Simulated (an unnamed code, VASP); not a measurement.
# Ba7B: VASP beside the unnamed code

```
Ba B
1.0
     0.00000    6.30994    6.30994
     6.30994    0.00000    6.30994
     6.30994    6.30994    0.00000
Ba B
7 1
Direct
  0.76831 0.23169 0.23169
  0.23169 0.76831 0.76831
  0.23169 0.76831 0.23169
  0.76831 0.23169 0.76831
  0.23169 0.23169 0.76831
  0.76831 0.76831 0.23169
  0.50000 0.50000 0.50000
  0.00000 0.00000 0.00000
```

Alike in both runs: functional PBE; k mesh 4 × 4 × 4; occupations gaussian, width 0.1 eV; no spin polarisation.

The unnamed code relaxed the structure, and its values are those at the end. VASP's run is a single point on that final structure, the one shown.

|  | VASP | unnamed code |
| --- | --- | --- |
| version | VASP 6.6.1 | unnamed code |
| potentials or method | VASP PAW PBE potentials, release 64 (Ba_sv, B) | scalar-relativistic, plane waves, PAW |
| plane-wave cutoff (eV) | 520 | 420 |
| valence electrons in the cell | 73 | 73 |

```tsv
	VASP	unnamed code	unnamed code less VASP
gap on the k mesh at the Fermi level (eV)	none	none	-
pressure (GPa)	0.6	0.4	-0.24
rms of the force components (eV/Å)	0.014	0.009	-0.0048
```

A gap of «none» marks a metal or a gap that the smearing closes. With one functional, cell and mesh, what is left measures potentials, basis and numerics.

Spin-orbit coupling is off throughout.

Run times:

|  | VASP | unnamed code |
| --- | --- | --- |
| wall time | not given | 50 s |
| run on | 1 core | 1 thread |
| processor | Intel Xeon Platinum 8259CL (Skylake/Cascade Lake) | Intel Xeon Platinum 8581C (Emerald Rapids) |
| launch command | `mpirun -np 1 vasp_std > vasp.out` | `dft run input.yaml --threads 1 --pin off --max-ram 2560MiB --backend cpu --events-out ev --progress --plain --runs-dir out` |

Each run was timed once on a host shared with other jobs, which can slow it. The unnamed code's time covers its whole relaxation, of 7 steps. The unnamed code was a development build.
